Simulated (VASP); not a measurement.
# Ge (Fd-3m) in VASP: further runs, part 2 of 2

VASP 6.6.1. The steps go on from the part before.

## Step 3: Single point, LDA

This run uses another cell than the first one, of 22.20 Å³/atom.

File INCAR:

```
ALGO = Normal
EDIFF = 1E-6
ENCUT = 520
ISIF = 2
ISMEAR = 0
LASPH = True
LCHARG = False
LREAL = False
LWAVE = False
NBANDS = 21
NELM = 100
PREC = Accurate
SIGMA = 0.1
```

File KPOINTS:

```
k-points
0
Gamma
  14 14 14
```

File POSCAR:

```
Ge
1.0
    0.0000000000      2.8107123940      2.8107123940
    2.8107123940      0.0000000000      2.8107123940
    2.8107123940      2.8107123940      0.0000000000
Ge
2
Direct
    0.5000000000      0.5000000000      0.5000000000
    0.7500000000      0.7500000000      0.7500000000
```

Potentials or basis: VASP PAW LDA potentials, release 64 (Ge_d).

Started as:

```
$ cat potpaw_LDA.64/Ge_d/POTCAR > POTCAR
$ mpirun -np 1 vasp_std > vasp.out
```

OUTCAR:

```text
EDIFF = 1E-6
   ENCUT = 520
   ISIF = 2
   ISMEAR = 0
   LASPH = True
   LREAL = False
   NELM = 100
   PREC = Accurate

 ion  position               nearest neighbor table
   1  0.500  0.500  0.500-   2 2.43   2 2.43   2 2.43   2 2.43
   2  0.750  0.750  0.750-   1 2.43   1 2.43   1 2.43   1 2.43

  LATTYP: Found a face centered cubic cell.
 ALAT       =     5.6214247880

  Lattice vectors:

 A1 = (   0.0000000000,   2.8107123940,   2.8107123940)
 A2 = (   2.8107123940,   0.0000000000,   2.8107123940)
 A3 = (   2.8107123940,   2.8107123940,   0.0000000000)

Analysis of symmetry for initial positions (statically):
=====================================================================
 Subroutine PRICEL returns:
 Original cell was already a primitive cell.

 Routine SETGRP: Setting up the symmetry group for a
 face centered cubic supercell.

 Subroutine GETGRP returns: Found 48 space group operations
 (whereof 24 operations were pure point group operations)
 out of a pool of 48 trial point group operations.

The static configuration has the point symmetry T_d .
 The point group associated with its full space group is O_h .
[... 154 lines left out ...]

 Free energy of the ion-electron system (eV)
  ---------------------------------------------------
  ext. energy  EPLUGINS =         0.00000000
  ---------------------------------------------------
  free energy    TOTEN  =       -10.39189096 eV

  energy without entropy =      -10.39171004  energy(sigma->0) =      -10.39180050

 E-fermi :   4.9508     XC(G=0): -10.3800

 val. band max:        4.9470831559   @ k =   0.0000   0.0000   0.0000
 cond. band min:       5.0394516283   @ k =   0.5000   0.0000   0.0000
 fundamental gap:      0.0923684725
 Fermi energy:         4.9507788613

 k-point     1 :       0.0000    0.0000    0.0000
  band No.  band energies     occupation
      1     -20.0544      2.00000
      2     -20.0544      2.00000
      3     -20.0544      2.00000
      4     -20.0162      2.00000
      5     -20.0162      2.00000
      6     -19.7948      2.00000
[... 565 lines left out ...]
     20      14.1662      0.00000
     21      14.7895      0.00000

 [... further k-points ...]
[... 5 lines left out ...]
  --------------------------------------------------------------------------------------
  -------------------------------------------------------------------------------------
  Total        0.0705130      0.0705130      0.0705130      0.0000000      0.0000000      0.0000000
  in kB        2.5439044      2.5439044      2.5439044      0.0000000      0.0000000      0.0000000
  external PRESSURE =       2.5439044 kB  Pullay stress =       0.0000000 kB

 VOLUME and BASIS-vectors are now :
 -----------------------------------------------------------------------------
  energy-cutoff  :      520.00
  volume of cell :       44.41
      direct lattice vectors                 reciprocal lattice vectors
     0.000000000  2.810712394  2.810712394    -0.177890844  0.177890844  0.177890844
     2.810712394  0.000000000  2.810712394     0.177890844 -0.177890844  0.177890844
     2.810712394  2.810712394  0.000000000     0.177890844  0.177890844 -0.177890844

 POSITION                                       TOTAL-FORCE (eV/Angst)
 -----------------------------------------------------------------------------------
      2.81071      2.81071      2.81071        -0.000000      0.000000     -0.000000
      4.21607      4.21607      4.21607         0.000000     -0.000000      0.000000
 -----------------------------------------------------------------------------------
    total drift:                                0.000000     -0.000000     -0.000000

  FREE ENERGIE OF THE ION-ELECTRON SYSTEM (eV)
  ---------------------------------------------------
  free  energy   TOTEN  =       -10.3918909551 eV

  energy  without entropy=      -10.3917100402  energy(sigma->0) =      -10.39180050
```

It took 29 s on 1 thread of Intel Xeon 6975P-C (Granite Rapids), shared host; peak memory 0.19 GiB.

Results:

```yaml
Free_energy: -10.3919 eV
Pressure: 0.3 GPa
```

Levels at points of the mesh, in eV from the Fermi level:
```csv
k point,band 10,band 11,band 12,band 13,band 14,band 15,band 16,band 17,band 18,band 19
"(0.00, 0.00, 0.00)",-24.73,-12.99,-0.04,-0.04,-0.04,0.00,2.50,2.50,2.50,6.22
"(0.50, 0.00, 0.00)",-24.70,-10.85,-7.76,-1.47,-1.47,0.09,3.69,3.69,6.94,10.48
"(0.50, 0.50, 0.00)",-24.69,-9.03,-9.03,-3.18,-3.18,0.61,0.61,9.53,9.53,11.59
```

## Step 4: Single point, LDA

This run uses another cell than the first one, of 22.23 Å³/atom.

File INCAR:

```
PREC = Accurate
ENCUT = 520
EDIFF = 1E-6
ISMEAR = -1
SIGMA = 0.15
LREAL = False
LASPH = True
NELM = 80
ALGO = Normal
ISIF = 2
LWAVE = False
LCHARG = False
NBANDS = 21
```

File KPOINTS:

```
regular mesh
0
Gamma
  14 14 14
```

File POSCAR:

```
Ge
1.0
    0.0000000000      2.8115789708      2.8115789708
    2.8115789708      0.0000000000      2.8115789708
    2.8115789708      2.8115789708      0.0000000000
Ge
2
Direct
    0.5000000000      0.5000000000      0.5000000000
    0.7500000000      0.7500000000      0.7500000000
```

Started as:

```
$ cat potpaw_LDA.64/Ge_d/POTCAR > POTCAR
$ mpirun -np 1 vasp_std > vasp.out
```

Run time: 29 s. Hardware: 1 thread of Intel Xeon 6975P-C (Granite Rapids), shared host; peak memory 0.19 GiB.

The run converged. Its results:

* Free energy: -10.3945 eV
* Pressure: 0.2 GPa

Levels at points of the mesh, in eV from the Fermi level:
```tsv
k point	band 12	band 13	band 14	band 15	band 16	band 17
(0.00, 0.00, 0.00)	-0.07	-0.07	-0.07	-0.05	2.46	2.46
(0.50, 0.00, 0.00)	-7.79	-1.51	-1.51	0.05	3.66	3.66
(0.50, 0.50, 0.00)	-9.07	-3.21	-3.21	0.57	0.57	9.49
```

## Step 5: The runs side by side

| cell | k mesh | smearing | pressure (GPa) |
| --- | --- | --- | --- |
| a = 4.000 Å, angles 60.0°, 2 atoms | 6 × 6 × 6 | gaussian 0.1 eV | -1.0 |
| a = 3.975 Å, angles 60.0°, 2 atoms | 14 × 14 × 14 | gaussian 0.1 eV | 0.3 |
| a = 3.976 Å, angles 60.0°, 2 atoms | 14 × 14 × 14 | fermi-dirac 0.15 eV | 0.2 |

Alike in all rows: task single point; level LDA; potentials or basis VASP PAW LDA potentials, release 64 (Ge_d); no spin polarisation; cutoff (eV) 520.

Caveats: semilocal functionals underestimate gaps, so a narrow gap can read as zero (at least some runs).

Total energies depend on the potentials used, so only differences within one code and one set of settings carry meaning.

## Step 6: Comparison with measurements

Step 2. A measured gap of Ge is 0.744 eV (indirect; 0 K; “Temperature-dependent photoluminescence in Ge: experiment and theory”, 2020, arxiv:2003.00143); the calculated 0.00 eV misses it by -0.74 eV. 3 values of this kind are on record (0.666 to 0.807 eV); this one was drawn at random among those near their median. Spin-orbit coupling on Ge is left out. The value is that of LDA on a finite k mesh, which can miss the band edges, without temperature or zero-point motion. Semilocal functionals fall short of measured gaps as a rule.
